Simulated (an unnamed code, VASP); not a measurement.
One calculation of P, two programs

```
P
1.0
     1.60975   -5.11849   -0.04846
     1.60975    5.11849    0.04846
     0.00000    0.04043    4.65944
P
4
Direct
  0.10464 0.89536 0.90768
  0.59900 0.40100 0.58157
  0.89431 0.10569 0.09838
  0.40205 0.59795 0.41237
```

Alike in both runs: task single point; functional PBE; k mesh 12 × 12 × 8; occupations gaussian, width 0.05 eV; no spin polarisation.

|  | VASP | unnamed code |
| --- | --- | --- |
| version | VASP 6.6.1 | unnamed code |
| potentials or method | VASP PAW PBE potentials, release 64 (P) | scalar-relativistic, plane waves, PAW |
| plane-wave cutoff (eV) | 520 | 420 |
| valence electrons in the cell | 20 | 20 |

|  | VASP | unnamed code | unnamed code less VASP |
| --- | --- | --- | --- |
| gap on the k mesh at the Fermi level (eV) | none | none | - |
| pressure (GPa) | 3.9 | 4.2 | +0.36 |
| traceless stress, the component that is largest in VASP (GPa) | -3.18 | -3.13 | +0.058 |
| rms of the force components (eV/Å) | 0.527 | 0.542 | +0.0149 |

Atom by atom the forces differ by 0.033 eV/Å (rms over components). A gap of «none» marks a metal or a gap that the smearing closes.
